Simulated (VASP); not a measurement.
Here is a VASP 6.6.1 calculation.

The input INCAR:

```
SYSTEM = SrHgIr3
  PREC = Accurate
  ENCUT = 600
  EDIFF = 1E-7
  ISMEAR = 0
  SIGMA = 0.1
  LREAL = .FALSE.
  LASPH = .TRUE.
  NELM = 60
  ALGO = Normal
  ISIF = 3
  LWAVE = .FALSE.
  LCHARG = .FALSE.
  GGA = PE
  IBRION = 2
  NSW = 90
  EDIFFG = -0.04
```

KPOINTS

```
regular mesh
0
G
  4 4 4
  0 0 0
```

The input POSCAR:

```
SrHgIr3
1.0
    4.5274364379      0.0000000000      0.0000000000
    0.0000000000      4.5274364379      0.0000000000
    0.0000000000      0.0000000000      4.5274364379
Sr Hg Ir
1 1 3
Direct
    0.0000000000      0.0000000000      0.0000000000
    0.5000000000      0.5000000000      0.5000000000
    0.0000000000      0.5000000000      0.5000000000
    0.5000000000      0.0000000000      0.5000000000
    0.5000000000      0.5000000000      0.0000000000
```

Potentials or basis: VASP PAW PBE potentials, release 64 (Sr_sv, Hg, Ir).

Run with:

```bash
$ cat potpaw_PBE.64/Sr_sv/POTCAR potpaw_PBE.64/Hg/POTCAR potpaw_PBE.64/Ir/POTCAR > POTCAR
$ mpirun -np 1 vasp_std > vasp.out
```

(1) Estimate the relaxed cell.

(2) What does it give for the band gap on the k mesh?

## Answers

(1) a = 5.023 Å, b = 5.023 Å, c = 5.023 Å, α = 90.00°, β = 90.00°, γ = 90.00°.

(2) zero (an odd number of electrons rules out a gap without spin polarisation).

Caveat: spin-orbit coupling is left out, which moves the levels of the heavy elements.

Cost: the PBE cell relaxation behind this (5 atoms in its input) took 2 min of wall time on one MPI rank of Intel Xeon 8481C. The host was shared with other jobs, which can slow a run.
